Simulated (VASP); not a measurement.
# SiO2 (P4_2/mnm) in VASP: relaxation of cell and atoms with r2SCAN

Aim: the relaxation of cell and atoms of SiO2 with r2SCAN.

All numbers are computed with VASP 6.6.1; they aren't measurements. Logs are shortened: lines on timing, memory, paths and dates and some standing lists are left out, and cuts for length are marked.

## 1. The cell of the first run

Symmetry: P4_2/mnm, No. 136, tetragonal system. The conventional cell has a = 4.184 Å, b = 4.184 Å, c = 2.668 Å, α = 90.00°, β = 90.00°, γ = 90.00°. Within 2.3 Å of Si (site symmetry mmm) lie 6 O at 1.76 to 1.81 Å. O (site symmetry m2m) has 3 Si at 1.76 to 1.81 Å and 1 O at 2.29 Å within 2.3 Å.

## 2. Relaxation of cell and atoms, r2SCAN

The input, POSCAR:

```
SiO2
1.0
    4.1843701731      0.0000000000      0.0000000000
    0.0000000000      4.1843701731      0.0000000000
    0.0000000000      0.0000000000      2.6684093862
Si O
2 4
Direct
    0.5000000000      0.5000000000      0.5000000000
    0.0000000000      0.0000000000      0.0000000000
    0.1937252771      0.8062747229      0.5000000000
    0.8062747229      0.1937252771      0.5000000000
    0.3062747229      0.3062747229      0.0000000000
    0.6937252771      0.6937252771      0.0000000000
```

The input, INCAR.step1:

```
PREC = Accurate
ENCUT = 600
ISMEAR = 0
SIGMA = 0.02
LREAL = F
LASPH = T
NELM = 60
GGA = PE
ALGO = Normal
EDIFF = 1E-4
LWAVE = T
LCHARG = F
```

The input, INCAR.step2:

```
PREC = Accurate
ENCUT = 600
EDIFF = 1E-6
ISMEAR = 0
SIGMA = 0.02
LREAL = F
LASPH = T
NELM = 60
ALGO = Normal
ISIF = 3
LWAVE = F
LCHARG = F
METAGGA = R2SCAN
LMIXTAU = T
IBRION = 2
NSW = 80
EDIFFG = -0.01
ISTART = 1
```

The input, KPOINTS:

```
regular mesh
0
Gamma
  6 6 8
```

Potentials or basis: VASP PAW PBE potentials, release 64 (Si, O).

On the command line:

```sh
cat potpaw_PBE.64/Si/POTCAR potpaw_PBE.64/O/POTCAR > POTCAR
cp INCAR.step1 INCAR
mpirun -np 1 vasp_std > vasp.out
cp INCAR.step2 INCAR
mpirun -np 1 vasp_std > vasp.out
```

OUTCAR:

```text
PREC = Accurate
   ENCUT = 600
   EDIFF = 1E-6
   ISMEAR = 0
   LREAL = F
   LASPH = T
   NELM = 60
   ISIF = 3
   METAGGA = R2SCAN
   IBRION = 2
   NSW = 80
   EDIFFG = -0.01
   ISTART = 1

 ion  position               nearest neighbor table
   1  0.500  0.500  0.500-   5 1.76   6 1.76   5 1.76   6 1.76   3 1.81   4 1.81
   2  0.000  0.000  0.000-   3 1.76   4 1.76   3 1.76   4 1.76   5 1.81   6 1.81
   3  0.194  0.806  0.500-   2 1.76   2 1.76   1 1.81
   4  0.806  0.194  0.500-   2 1.76   2 1.76   1 1.81
   5  0.306  0.306  0.000-   1 1.76   1 1.76   2 1.81
   6  0.694  0.694  0.000-   1 1.76   1 1.76   2 1.81

  LATTYP: Found a simple tetragonal cell.
 ALAT       =     4.1843701731
 C/A-ratio  =     0.6377087293

  Lattice vectors:

 A1 = (   4.1843701731,   0.0000000000,   0.0000000000)
 A2 = (   0.0000000000,   4.1843701731,   0.0000000000)
 A3 = (   0.0000000000,   0.0000000000,   2.6684093862)

Analysis of symmetry for initial positions (statically):
=====================================================================
 Subroutine PRICEL returns:
 Original cell was already a primitive cell.

 Routine SETGRP: Setting up the symmetry group for a
 simple tetragonal supercell.

 Subroutine GETGRP returns: Found 16 space group operations
 (whereof  8 operations were pure point group operations)
 out of a pool of 16 trial point group operations.

The static configuration has the point symmetry D_2h.
 The point group associated with its full space group is D_4h.

Analysis of symmetry for dynamics (positions and initial velocities):
=====================================================================
 Subroutine PRICEL returns:
 Original cell was already a primitive cell.

 Routine SETGRP: Setting up the symmetry group for a
 simple tetragonal supercell.

 Subroutine GETGRP returns: Found 16 space group operations
 (whereof  8 operations were pure point group operations)
 out of a pool of 16 trial point group operations.

The dynamic configuration has the point symmetry D_2h.
 The point group associated with its full space group is D_4h.

 Subroutine INISYM returns: Found 16 space group operations
 (whereof  8 operations are pure point group operations),
 and found     1 'primitive' translations

----------------------------------------------------------------------------------------

                                     Primitive cell

  volume of cell :      46.7211

  direct lattice vectors                    reciprocal lattice vectors
     4.184370173  0.000000000  0.000000000     0.238984592  0.000000000  0.000000000
     0.000000000  4.184370173  0.000000000     0.000000000  0.238984592  0.000000000
     0.000000000  0.000000000  2.668409386     0.000000000  0.000000000  0.374755090

  length of vectors
     4.184370173  4.184370173  2.668409386     0.238984592  0.238984592  0.374755090

  position of ions in fractional coordinates (direct lattice)
     0.500000000  0.500000000  0.500000000
     0.000000000  0.000000000  0.000000000
     0.193725277  0.806274723  0.500000000
     0.806274723  0.193725277  0.500000000
     0.306274723  0.306274723  0.000000000
     0.693725277  0.693725277  0.000000000

  ion indices of the primitive-cell ions
   primitive index   ion index
                 1           1
                 2           2
                 3           3
                 4           4
                 5           5
                 6           6

----------------------------------------------------------------------------------------

 KPOINTS: regular mesh

Automatic generation of k-mesh.
 Grid dimensions read from file:
 generate k-points for:    6    6    8

 Generating k-lattice:

  Cartesian coordinates                     Fractional coordinates (reciprocal lattice)
     0.039830765  0.000000000  0.000000000     0.166666667  0.000000000  0.000000000
     0.000000000  0.039830765  0.000000000     0.000000000  0.166666667  0.000000000
     0.000000000  0.000000000  0.046844386     0.000000000  0.000000000  0.125000000

  Length of vectors
     0.039830765  0.039830765  0.046844386

  Shift w.r.t. Gamma in fractional coordinates (k-lattice)
     0.000000000  0.000000000  0.000000000

 Subroutine IBZKPT returns following result:
 ===========================================

 Found     50 irreducible k-points:

 Following reciprocal coordinates:
            Coordinates               Weight
  0.000000  0.000000  0.000000      1.000000
  0.166667  0.000000  0.000000      4.000000
  0.333333  0.000000  0.000000      4.000000
  0.500000  0.000000  0.000000      2.000000
  0.166667  0.166667  0.000000      4.000000
  0.333333  0.166667  0.000000      8.000000
[... 16 lines left out ...]
  0.333333  0.000000  0.250000      8.000000
  0.500000  0.000000  0.250000      4.000000
 [... further k-points ...]
   k-points           NKPTS =     50   k-points in BZ     NKDIM =     50   number of bands    NBANDS=     20
   number of dos      NEDOS =    301   number of ions     NIONS =      6
   total plane-waves  NPLWV =  31104
   dimension x,y,z NGX =    36 NGY =   36 NGZ =   24
   dimension x,y,z NGXF=    72 NGYF=   72 NGZF=   48
   ions per type =               2   4
   NGX,Y,Z   is equivalent  to a cutoff of  14.30, 14.30, 14.95 a.u.
   NGXF,Y,Z  is equivalent  to a cutoff of  28.61, 28.61, 29.90 a.u.
 SYSTEM =  unknown system
   PREC   = accura    normal or accurate (medium, high low for compatibility)
   ISTART =      1    job   : 0-new  1-cont  2-samecut
   ICHARG =      0    charge: 1-file 2-atom 10-const
   ISPIN  =      1    spin polarized calculation?
   LNONCOLLINEAR =      F non collinear calculations
   LSORBIT =      F    spin-orbit coupling
   LASPH  =      T    aspherical Exc in radial PAW
   ENCUT  =  600.0 eV  44.10 Ry    6.64 a.u.   8.36  8.36  5.33*2*pi/ulx,y,z
   NELM   =     60;   NELMIN=  2; NELMDL=  0     # of ELM steps
   EDIFF  = 0.1E-05   stopping-criterion for ELM
   LREAL  =      F    real-space projection
   EDIFFG = -.1E-01   stopping-criterion for IOM
   NSW    =     80    number of steps for IOM
   IBRION =      2    ionic relax: 0-MD 1-quasi-New 2-CG
   NFREE  =      1    steps in history (QN), initial steepest desc. (CG)
   ISIF   =      3    stress and relaxation
   ISYM   =      2    0-nonsym 1-usesym 2-fastsym
   POTIM  = 0.5000    time-step for ionic-motion
   TEBEG  =    0.0;   TEEND  =   0.0 temperature during run
   PSTRESS=    0.0 pullay stress
   NELECT =      32.0000    total number of electrons
   NUPDOWN=      -1.0000    fix difference up-down
   EMIN   =  10.00;   EMAX   =-10.00  energy-range for DOS
   EFERMI =   0.00;   METHOD = LEGACY
   ISMEAR =     0;   SIGMA  =   0.02  broadening in eV -4-tet -1-fermi 0-gaus
   EFERMI_NEDOS =   21; number of points for ismear=-14 and -15
   IALGO  =     38    algorithm
   IMIX   =      4    mixing-type and parameters
     AMIX     =   0.40;   BMIX     =  1.00
     AMIX_MAG =   1.60;   BMIX_MAG =  1.00
  volume/ion in A,a.u.               =       7.79        52.55
  Fermi-wavevector in a.u.,A,eV,Ry     =   1.443070  2.727006 28.333450  2.082450
  Thomas-Fermi vector in A             =   2.561519
   LORBIT       =      0    0 simple, 1 ext, 2 COOP (PROOUT), +10 PAW based schemes
   METAGGA = R2SCAN    functional components
   LHFCALC =     F    Hartree Fock is set to
   AEXX    =    0.0000 exact exchange contribution
   IVDW    =     0    specifies the selected vdW correction
   LEPSILON=     F    determine dielectric tensor
   LRPA    =     F    only Hartree local field effects (RPA)
 conjugate gradient relaxation of ions
 non-spin polarized calculation
 Gauss-broadening in eV      SIGMA  =   0.02
  energy-cutoff  :      600.00
  volume of cell :       46.72
 maximum number of plane-waves:      1588
 NGX is ok and might be reduce to    36
   NGX = 17   NGY = 17   NGZ = 11

--------------------------------------- Ionic step        1  -------------------------------------------

 number of electron      32.0000002 magnetization

 Free energy of the ion-electron system (eV)
  ---------------------------------------------------
  ext. energy  EPLUGINS =         0.00000000
  ---------------------------------------------------
  free energy    TOTEN  =       -58.80315697 eV

  energy without entropy =      -58.80315697  energy(sigma->0) =      -58.80315697

------------------------ aborting loop because EDIFF is reached ----------------------------------------

  FORCE on cell =-STRESS in cart. coord.  units (eV):
  Direction    XX          YY          ZZ          XY          YZ          ZX
  --------------------------------------------------------------------------------------
  -------------------------------------------------------------------------------------
  Total       -0.0009651     -0.0009651      0.2219305     -0.0000000      0.0000000      0.0000000
  in kB       -0.0330952     -0.0330952      7.6105288     -0.0000000      0.0000000      0.0000000
  external PRESSURE =       2.5147794 kB  Pullay stress =       0.0000000 kB
[... 105 lines left out ...]
  energy  without entropy=      -58.8034816674  energy(sigma->0) =      -58.80348167

--------------------------------------- Ionic step        4  -------------------------------------------

 number of electron      32.0000000 magnetization

 Free energy of the ion-electron system (eV)
  ---------------------------------------------------
  ext. energy  EPLUGINS =         0.00000000
  ---------------------------------------------------
  free energy    TOTEN  =       -58.80357676 eV

  energy without entropy =      -58.80357676  energy(sigma->0) =      -58.80357676

 E-fermi :   8.0082     XC(G=0): -12.8740

 val. band max:        7.8074465252   @ k =   0.0000   0.0000   0.0000
 cond. band min:      14.3190424472   @ k =   0.0000   0.0000   0.0000
 fundamental gap:      6.5115959220
 Fermi energy:         8.0081730773

 k-point     1 :       0.0000    0.0000    0.0000
  band No.  band energies     occupation
      1     -15.7332      2.00000
      2     -12.1453      2.00000
      3     -12.1453      2.00000
      4     -11.8667      2.00000
      5      -3.2476      2.00000
      6       1.2989      2.00000
[... 12 lines left out ...]
     19      17.2488      0.00000
[... 513 lines left out ...]
      4     -11.4993      2.00000
      5      -1.0293      2.00000
      6      -1.0293      2.00000
[... 12 lines left out ...]
     19      19.4315      0.00000
     20      19.4315      0.00000

 [... further k-points ...]
[... 5 lines left out ...]
  --------------------------------------------------------------------------------------
  -------------------------------------------------------------------------------------
  Total        0.0306574      0.0306574      0.0184092      0.0000000      0.0000000      0.0000000
  in kB        1.0518936      1.0518936      0.6316412      0.0000000      0.0000000      0.0000000
  external PRESSURE =       0.9118095 kB  Pullay stress =       0.0000000 kB
[... 21 lines left out ...]
  FREE ENERGIE OF THE ION-ELECTRON SYSTEM (eV)
  ---------------------------------------------------
  free  energy   TOTEN  =       -58.8035767649 eV

  energy  without entropy=      -58.8035767649  energy(sigma->0) =      -58.80357676

 reached required accuracy - stopping structural energy minimisation
```

It took 3.9 min on 1 thread of Intel Xeon Platinum 8488C (Sapphire Rapids), shared host; peak memory 0.2 GiB.

What came out:

- Free energy: -58.8036 eV
- Relaxed volume: 7.78 Å³/atom
- Relaxed cell: a = 4.180 Å, b = 4.180 Å, c = 2.672 Å, α = 90.00°, β = 90.00°, γ = 90.00°
- Space group after relaxing (to 0.1 Å): P4_2/mnm (No. 136)
- Energy gained by relaxing: 0.1 meV/atom
- Ionic steps: 4
- Pressure after relaxing: 0.1 GPa
- Largest force after relaxing: 0.004 eV/Å
- Band gap on the k mesh: 6.51 eV

Forces in eV/Å, atoms in the order of the input:
```
Si   0.000  0.000  0.000
Si   0.000  0.000  0.000
O   -0.003  0.003  0.000
O    0.003 -0.003  0.000
O    0.003  0.003  0.000
O   -0.003 -0.003  0.000
```

The path:
```csv
step,energy change (eV),largest force (eV/Å),pressure (GPa),volume (Å³)
1,0.0000,0.0595,0.25,46.72
2,-0.0002,0.0377,-0.70,46.80
3,-0.0003,0.0004,-0.32,46.77
4,-0.0004,0.0043,0.09,46.70
```

Final structure:
```cif
data_structure
_symmetry_space_group_name_H-M 'P 1'
_symmetry_Int_Tables_number 1
_cell_length_a 4.1803
_cell_length_b 4.1803
_cell_length_c 2.6721
_cell_angle_alpha 90.000
_cell_angle_beta 90.000
_cell_angle_gamma 90.000
_cell_volume 46.70
loop_
_atom_site_label
_atom_site_type_symbol
_atom_site_fract_x
_atom_site_fract_y
_atom_site_fract_z
_atom_site_occupancy
Si1 Si 0.50000 0.50000 0.50000 1
Si2 Si 0.00000 0.00000 0.00000 1
O1 O 0.19414 0.80586 0.50000 1
O2 O 0.80586 0.19414 0.50000 1
O3 O 0.30586 0.30586 0.00000 1
O4 O 0.69414 0.69414 0.00000 1
```

Caveat: the PAW data sets were made with another functional, which shifts forces and pressure a little. A k mesh can miss the band edges.
